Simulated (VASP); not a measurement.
# Sc (Fm-3m) in VASP: a series of runs

The runs below take Sc through single point, with LDA, PBEsol.

All numbers are computed with VASP 6.6.1; they aren't measurements. Logs are shortened: lines on timing, memory, paths and dates and some standing lists are left out, and cuts for length are marked.

### Step 1. The cell of the first run

Symmetry: Fm-3m, No. 225, cubic system. The conventional cell has a = 4.619 Å, b = 4.619 Å, c = 4.619 Å, α = 90.00°, β = 90.00°, γ = 90.00°. Sc (site symmetry m-3m) has 12 Sc at 3.27 Å within 4.3 Å.

### Step 2. Single point, LDA

Contents of INCAR:

```
PREC = Accurate
ENCUT = 520
EDIFF = 1E-6
ISMEAR = -1
SIGMA = 0.03
LREAL = False
LASPH = True
NELM = 60
ALGO = Normal
ISIF = 2
LWAVE = False
LCHARG = False
NBANDS = 12
```

Contents of KPOINTS:

```
Automatic mesh
0
Gamma
  13 13 13
```

Contents of POSCAR:

```
Sc
1.0
    0.0000000000      2.3097180993      2.3097180993
    2.3097180993      0.0000000000      2.3097180993
    2.3097180993      2.3097180993      0.0000000000
Sc
1
Direct
    0.0000000000      0.0000000000      0.0000000000
```

Potentials or basis: VASP PAW LDA potentials, release 64 (Sc_sv).

The run is started by

```bash
$ cat potpaw_LDA.64/Sc_sv/POTCAR > POTCAR
$ mpirun -np 1 vasp_std > vasp.out
```

OUTCAR:

```text
PREC = Accurate
   ENCUT = 520
   EDIFF = 1E-6
   ISMEAR = -1
   LREAL = False
   LASPH = True
   NELM = 60
   ISIF = 2

 ion  position               nearest neighbor table
   1  0.000  0.000  0.000-

  LATTYP: Found a face centered cubic cell.
 ALAT       =     4.6194361986

  Lattice vectors:

 A1 = (   0.0000000000,   2.3097180993,   2.3097180993)
 A2 = (   2.3097180993,   0.0000000000,   2.3097180993)
 A3 = (   2.3097180993,   2.3097180993,   0.0000000000)

Analysis of symmetry for initial positions (statically):
=====================================================================
 Subroutine PRICEL returns:
 Original cell was already a primitive cell.

 Routine SETGRP: Setting up the symmetry group for a
 face centered cubic supercell.

 Subroutine GETGRP returns: Found 48 space group operations
 (whereof 48 operations were pure point group operations)
 out of a pool of 48 trial point group operations.

The static configuration has the point symmetry O_h .

Analysis of symmetry for dynamics (positions and initial velocities):
=====================================================================
 Subroutine PRICEL returns:
 Original cell was already a primitive cell.

 Routine SETGRP: Setting up the symmetry group for a
 face centered cubic supercell.

 Subroutine GETGRP returns: Found 48 space group operations
 (whereof 48 operations were pure point group operations)
 out of a pool of 48 trial point group operations.

The dynamic configuration has the point symmetry O_h .

 Subroutine INISYM returns: Found 48 space group operations
 (whereof 48 operations are pure point group operations),
 and found     1 'primitive' translations

----------------------------------------------------------------------------------------

                                     Primitive cell

  volume of cell :      24.6438

  direct lattice vectors                    reciprocal lattice vectors
     0.000000000  2.309718099  2.309718099    -0.216476634  0.216476634  0.216476634
     2.309718099  0.000000000  2.309718099     0.216476634 -0.216476634  0.216476634
     2.309718099  2.309718099  0.000000000     0.216476634  0.216476634 -0.216476634

  length of vectors
     3.266434661  3.266434661  3.266434661     0.374948529  0.374948529  0.374948529

  position of ions in fractional coordinates (direct lattice)
     0.000000000  0.000000000  0.000000000

  ion indices of the primitive-cell ions
   primitive index   ion index
                 1           1

----------------------------------------------------------------------------------------

 KPOINTS: Automatic mesh

Automatic generation of k-mesh.
 Grid dimensions read from file:
 generate k-points for:   13   13   13

 Generating k-lattice:

  Cartesian coordinates                     Fractional coordinates (reciprocal lattice)
    -0.016652049  0.016652049  0.016652049     0.076923077  0.000000000  0.000000000
     0.016652049 -0.016652049  0.016652049     0.000000000  0.076923077  0.000000000
     0.016652049  0.016652049 -0.016652049     0.000000000  0.000000000  0.076923077

  Length of vectors
     0.028842195  0.028842195  0.028842195

  Shift w.r.t. Gamma in fractional coordinates (k-lattice)
     0.000000000  0.000000000  0.000000000

 Subroutine IBZKPT returns following result:
 ===========================================

 Found     84 irreducible k-points:

 Following reciprocal coordinates:
            Coordinates               Weight
  0.000000  0.000000  0.000000      1.000000
  0.076923  0.000000  0.000000      8.000000
  0.153846  0.000000  0.000000      8.000000
  0.230769  0.000000  0.000000      8.000000
  0.307692  0.000000  0.000000      8.000000
  0.384615  0.000000  0.000000      8.000000
[... 16 lines left out ...]
  0.384615  0.153846  0.000000     24.000000
  0.461538  0.153846  0.000000     24.000000
 [... further k-points ...]
   k-points           NKPTS =     84   k-points in BZ     NKDIM =     84   number of bands    NBANDS=     12
   number of dos      NEDOS =    301   number of ions     NIONS =      1
   total plane-waves  NPLWV =  13824
   dimension x,y,z NGX =    24 NGY =   24 NGZ =   24
   dimension x,y,z NGXF=    48 NGYF=   48 NGZF=   48
   ions per type =               1
   NGX,Y,Z   is equivalent  to a cutoff of  12.21, 12.21, 12.21 a.u.
   NGXF,Y,Z  is equivalent  to a cutoff of  24.43, 24.43, 24.43 a.u.
 SYSTEM =  unknown system
   PREC   = accura    normal or accurate (medium, high low for compatibility)
   ISTART =      0    job   : 0-new  1-cont  2-samecut
   ICHARG =      2    charge: 1-file 2-atom 10-const
   ISPIN  =      1    spin polarized calculation?
   LNONCOLLINEAR =      F non collinear calculations
   LSORBIT =      F    spin-orbit coupling
   LASPH  =      T    aspherical Exc in radial PAW
   ENCUT  =  520.0 eV  38.22 Ry    6.18 a.u.   6.07  6.07  6.07*2*pi/ulx,y,z
   NELM   =     60;   NELMIN=  2; NELMDL= -5     # of ELM steps
   EDIFF  = 0.1E-05   stopping-criterion for ELM
   LREAL  =      F    real-space projection
   EDIFFG = 0.1E-04   stopping-criterion for IOM
   NSW    =      0    number of steps for IOM
   IBRION =     -1    ionic relax: 0-MD 1-quasi-New 2-CG
   NFREE  =      0    steps in history (QN), initial steepest desc. (CG)
   ISIF   =      2    stress and relaxation
   ISYM   =      2    0-nonsym 1-usesym 2-fastsym
   POTIM  = 0.5000    time-step for ionic-motion
   TEBEG  =    0.0;   TEEND  =   0.0 temperature during run
   PSTRESS=    0.0 pullay stress
   NELECT =      11.0000    total number of electrons
   NUPDOWN=      -1.0000    fix difference up-down
   EMIN   =  10.00;   EMAX   =-10.00  energy-range for DOS
   EFERMI =   0.00;   METHOD = LEGACY
   ISMEAR =    -1;   SIGMA  =   0.03  broadening in eV -4-tet -1-fermi 0-gaus
   EFERMI_NEDOS =   21; number of points for ismear=-14 and -15
   IALGO  =     38    algorithm
   IMIX   =      4    mixing-type and parameters
     AMIX     =   0.40;   BMIX     =  1.00
     AMIX_MAG =   1.60;   BMIX_MAG =  1.00
  volume/ion in A,a.u.               =      24.64       166.30
  Fermi-wavevector in a.u.,A,eV,Ry     =   1.251133  2.364298 21.297653  1.565333
  Thomas-Fermi vector in A             =   2.385095
   LORBIT       =      0    0 simple, 1 ext, 2 COOP (PROOUT), +10 PAW based schemes
   GGA     = CA    functional components
   LHFCALC =     F    Hartree Fock is set to
   AEXX    =    0.0000 exact exchange contribution
   IVDW    =     0    specifies the selected vdW correction
   LEPSILON=     F    determine dielectric tensor
   LRPA    =     F    only Hartree local field effects (RPA)
 non-spin polarized calculation
  energy-cutoff  :      520.00
  volume of cell :       24.64
 maximum number of plane-waves:       676
   NGX = 13   NGY = 13   NGZ = 13

 number of electron      10.9999999 magnetization

 Free energy of the ion-electron system (eV)
  ---------------------------------------------------
  ext. energy  EPLUGINS =         0.00000000
  ---------------------------------------------------
  free energy    TOTEN  =        -6.65175965 eV

  energy without entropy =       -6.64579219  energy(sigma->0) =       -6.64877592

 E-fermi :   3.5281     XC(G=0): -10.1399

 val. band max:        3.5174349407   @ k =  -0.4615   0.3077   0.1538
 cond. band min:       3.5299273671   @ k =   0.4615   0.1538   0.0000
 fundamental gap:      0.0124924264
 Fermi energy:         3.5281255300

 k-point     1 :       0.0000    0.0000    0.0000
  band No.  band energies     occupation
      1     -45.3011      2.00000
      2     -24.0521      2.00000
      3     -24.0521      2.00000
      4     -24.0521      2.00000
      5      -1.6192      2.00000
      6       5.0490      0.00000
      7       5.0490      0.00000
      8       5.0490      0.00000
      9       6.4197      0.00000
     10       6.4197      0.00000
     11      16.1308      0.00000
     12      19.4363      0.00000

 k-point     2 :       0.0769    0.0000    0.0000
  band No.  band energies     occupation
      1     -45.2975      2.00000
      2     -24.0764      2.00000
      3     -24.0553      2.00000
      4     -24.0553      2.00000
      5      -1.4687      2.00000
      6       4.9406      0.00000
      7       5.1044      0.00000
      8       5.1044      0.00000
      9       6.3819      0.00000
     10       6.3819      0.00000
     11      16.2575      0.00000
     12      18.3064      0.00000

 k-point     3 :       0.1538    0.0000    0.0000
  band No.  band energies     occupation
      1     -45.2875      2.00000
      2     -24.1431      2.00000
      3     -24.0639      2.00000
      4     -24.0639      2.00000
      5      -1.0328      2.00000
      6       4.6615      0.00000
      7       5.2241      0.00000
      8       5.2241      0.00000
      9       6.3267      0.00000
     10       6.3267      0.00000
     11      16.0067      0.00000
     12      17.0073      0.00000

 k-point     4 :       0.2308    0.0000    0.0000
  band No.  band energies     occupation
      1     -45.2734      2.00000
      2     -24.2358      2.00000
      3     -24.0760      2.00000
      4     -24.0760      2.00000
      5      -0.3613      2.00000
      6       4.3164      0.00000
      7       5.2678      0.00000
      8       5.2678      0.00000
      9       6.4152      0.00000
     10       6.4152      0.00000
     11      14.3703      0.00000
     12      16.8132      0.00000

 k-point     5 :       0.3077    0.0000    0.0000
  band No.  band energies     occupation
      1     -45.2584      2.00000
      2     -24.3328      2.00000
      3     -24.0888      2.00000
      4     -24.0888      2.00000
      5       0.4475      2.00000
      6       4.0155      0.00000
      7       5.1697      0.00000
      8       5.1697      0.00000
      9       6.7115      0.00000
     10       6.7115      0.00000
     11      12.6770      0.00000
     12      16.3579      0.00000

 k-point     6 :       0.3846    0.0000    0.0000
  band No.  band energies     occupation
      1     -45.2459      2.00000
      2     -24.4122      2.00000
      3     -24.0994      2.00000
      4     -24.0994      2.00000
      5       1.2147      2.00000
      6       3.8499      0.00004
      7       5.0349      0.00000
      8       5.0349      0.00000
      9       7.0635      0.00000
     10       7.0635      0.00000
     11      11.2372      0.00000
     12      15.8448      0.00000

 k-point     7 :       0.4615    0.0000    0.0000
  band No.  band energies     occupation
      1     -45.2389      2.00000
      2     -24.4565      2.00000
      3     -24.1054      2.00000
      4     -24.1054      2.00000
      5       1.6827      2.00000
      6       3.8377      0.00007
      7       4.9502      0.00000
      8       4.9502      0.00000
      9       7.2962      0.00000
     10       7.2962      0.00000
     11      10.3482      0.00000
     12      15.5415      0.00000

 k-point     8 :       0.0769    0.0769    0.0000
  band No.  band energies     occupation
      1     -45.2963      2.00000
      2     -24.0759      2.00000
      3     -24.0606      2.00000
      4     -24.0606      2.00000
      5      -1.4189      2.00000
      6       4.8858      0.00000
      7       5.1374      0.00000
      8       5.1374      0.00000
      9       6.2618      0.00000
     10       6.4671      0.00000
     11      16.3221      0.00000
     12      18.6100      0.00000
[... 166 lines left out ...]
 k-point    20 :       0.1538    0.1538    0.0000
  band No.  band energies     occupation
      1     -45.2830      2.00000
      2     -24.1404      2.00000
      3     -24.0839      2.00000
      4     -24.0839      2.00000
      5      -0.8423      2.00000
      6       4.4677      0.00000
      7       5.4011      0.00000
      8       5.4011      0.00000
      9       5.8336      0.00000
     10       6.6007      0.00000
     11      16.7834      0.00000
     12      17.5383      0.00000

 k-point    21 :       0.2308    0.1538    0.0000
  band No.  band energies     occupation
      1     -45.2725      2.00000
      2     -24.2002      2.00000
      3     -24.0992      2.00000
      4     -24.0962      2.00000
      5      -0.3486      2.00000
      6       4.1965      0.00000
      7       5.3572      0.00000
      8       5.5585      0.00000
      9       5.8375      0.00000
     10       6.7056      0.00000
     11      15.8639      0.00000
     12      17.0123      0.00000

 k-point    22 :       0.3077    0.1538    0.0000
  band No.  band energies     occupation
      1     -45.2591      2.00000
      2     -24.2795      2.00000
      3     -24.1135      2.00000
      4     -24.1115      2.00000
      5       0.3455      2.00000
      6       3.9256      0.00000
      7       5.0233      0.00000
      8       5.5936      0.00000
      9       6.2679      0.00000
     10       6.9181      0.00000
     11      14.0351      0.00000
     12      16.6813      0.00000

 k-point    23 :       0.3846    0.1538    0.0000
  band No.  band energies     occupation
      1     -45.2461      2.00000
      2     -24.3552      2.00000
      3     -24.1310      2.00000
      4     -24.1236      2.00000
      5       1.1353      2.00000
      6       3.6983      0.00686
      7       4.7478      0.00000
      8       5.5021      0.00000
      9       6.8356      0.00000
     10       7.1931      0.00000
     11      12.2794      0.00000
     12      16.1103      0.00000

 k-point    24 :       0.4615    0.1538    0.0000
  band No.  band energies     occupation
      1     -45.2364      2.00000
      2     -24.4098      2.00000
      3     -24.1507      2.00000
      4     -24.1272      2.00000
      5       1.8401      2.00000
      6       3.5299      0.96998
      7       4.6239      0.00000
      8       5.3798      0.00000
      9       7.3594      0.00000
     10       7.4521      0.00000
     11      10.8296      0.00000
     12      15.5625      0.00000

 [... further k-points ...]
[... 5 lines left out ...]
  --------------------------------------------------------------------------------------
  -------------------------------------------------------------------------------------
  Total       -0.7480572     -0.7480572     -0.7480572      0.0000000      0.0000000      0.0000000
  in kB      -48.6338269    -48.6338269    -48.6338269      0.0000000      0.0000000      0.0000000
  external PRESSURE =     -48.6338269 kB  Pullay stress =       0.0000000 kB

 VOLUME and BASIS-vectors are now :
 -----------------------------------------------------------------------------
  energy-cutoff  :      520.00
  volume of cell :       24.64
      direct lattice vectors                 reciprocal lattice vectors
     0.000000000  2.309718099  2.309718099    -0.216476634  0.216476634  0.216476634
     2.309718099  0.000000000  2.309718099     0.216476634 -0.216476634  0.216476634
     2.309718099  2.309718099  0.000000000     0.216476634  0.216476634 -0.216476634

 POSITION                                       TOTAL-FORCE (eV/Angst)
 -----------------------------------------------------------------------------------
      0.00000      0.00000      0.00000         0.000000      0.000000      0.000000
 -----------------------------------------------------------------------------------
    total drift:                                0.000000      0.000000     -0.000000

  FREE ENERGIE OF THE ION-ELECTRON SYSTEM (eV)
  ---------------------------------------------------
  free  energy   TOTEN  =        -6.6517596485 eV

  energy  without entropy=       -6.6457921885  energy(sigma->0) =       -6.64877592
```

It took 5.9 s on 1 thread of Intel Xeon 6975P-C (Granite Rapids), shared host; peak memory 0.13 GiB.

Results:

- Free energy: -6.6518 eV
- Pressure: -4.9 GPa

(Part 1 of 2 ends here.)
